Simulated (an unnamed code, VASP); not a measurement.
Given: the input of a run of the unnamed code on Sn.

Contents of input.yaml:

```yaml
crystal:
  lattice:
    - [-2.9401404553, 2.9401404553, 1.5993019889]
    - [2.9401404553, -2.9401404553, 1.5993019889]
    - [2.9401404553, 2.9401404553, -1.5993019889]
  atoms:
    - { symbol: Sn, position: [0.0, 0.0, 0.0] }
    - { symbol: Sn, position: [0.75, 0.25, 0.5] }
hamiltonian:
  xc: pbesol
  pseudopotentials: { kind: paw_fr }
magnetization:
  noncollinear: true
  spin_orbit: true
kpoints:
  mp_grid: { grid: [7, 7, 7] }
scf:
  occupations: { method: fermi_dirac, width: 0.1 }
output:
  forces: true
  stress: true
relax:
  f_tol: 0.01
  max_steps: 40
  cell: { stress_tol: 0.05 }
```

Potentials or basis: unnamed-code PAW.

Launch:

```sh
$ dft run input.yaml --threads 2 --pin off --max-ram 5632MiB --backend cpu --events-out ev --progress --plain --runs-dir out
```

Set up the same calculation for VASP 6.6.1. Potentials there: VASP PAW PBE potentials, release 64 (Sn_d).

As run (the cutoff follows the program's own potentials):

INCAR

```
  PREC = Accurate
  ENCUT = 600
  EDIFF = 1E-6
  ISMEAR = -1
  SIGMA = 0.1
  LREAL = F
  LASPH = T
  NELM = 150
  ALGO = Normal
  ISIF = 3
  LWAVE = F
  LCHARG = F
  LNONCOLLINEAR = T
  MAGMOM = 0 0 0 0 0 0
  LORBIT = 11
  LSORBIT = T
  GGA_COMPAT = F
  LORBMOM = T
  GGA = PS
  IBRION = 2
  NSW = 60
  EDIFFG = -0.01
  LUSENCCL = F
```

File KPOINTS:

```
regular mesh
0
Gamma
  7 7 7
```

The input POSCAR:

```
Sn
1.0
   -2.9401404553      2.9401404553      1.5993019889
    2.9401404553     -2.9401404553      1.5993019889
    2.9401404553      2.9401404553     -1.5993019889
Sn
2
Direct
    0.0000000000      0.0000000000      0.0000000000
    0.7500000000      0.2500000000      0.5000000000
```

Potentials or basis: VASP PAW PBE potentials, release 64 (Sn_d).

Run with:

```console
$ cat potpaw_PBE.64/Sn_d/POTCAR > POTCAR
$ mpirun -np 1 vasp_ncl > vasp.out
```

Both were run:

|  | VASP | unnamed code | unnamed code less VASP |
| --- | --- | --- | --- |
| relaxed volume (Å³/atom) | 26.83 | 26.81 | -0.020 |
| relaxed length of the cell vector where the two differ most in proportion (Å) | 4.403 | 4.403 | -0.0003 |

VASP's potentials were made for PBE, not for PBEsol.

Noted on the unnamed code's run: the plane-wave basis is chosen anew once the cell has moved, so the energies of steps on either side of that aren't comparable.

Time and hardware:

|  | unnamed code | VASP |
| --- | --- | --- |
| wall time | 24 s | not given |
| run on | 2 threads | 1 MPI rank |
| processor | Arm Neoverse V1 | AMD EPYC 7R13 (Zen 3) |
| GPUs | none | 1 NVIDIA H100 GPU |
| launch command | `dft run input.yaml --threads 2 --pin off --max-ram 5632MiB --backend cpu --events-out ev --progress --plain --runs-dir out` | `mpirun -np 1 vasp_ncl > vasp.out` |

Each time is that of a single run on a host shared with other jobs, which can slow it. The unnamed code's time covers its whole relaxation, of 5 steps. The unnamed code was a development build. These times show the scale of the cost.
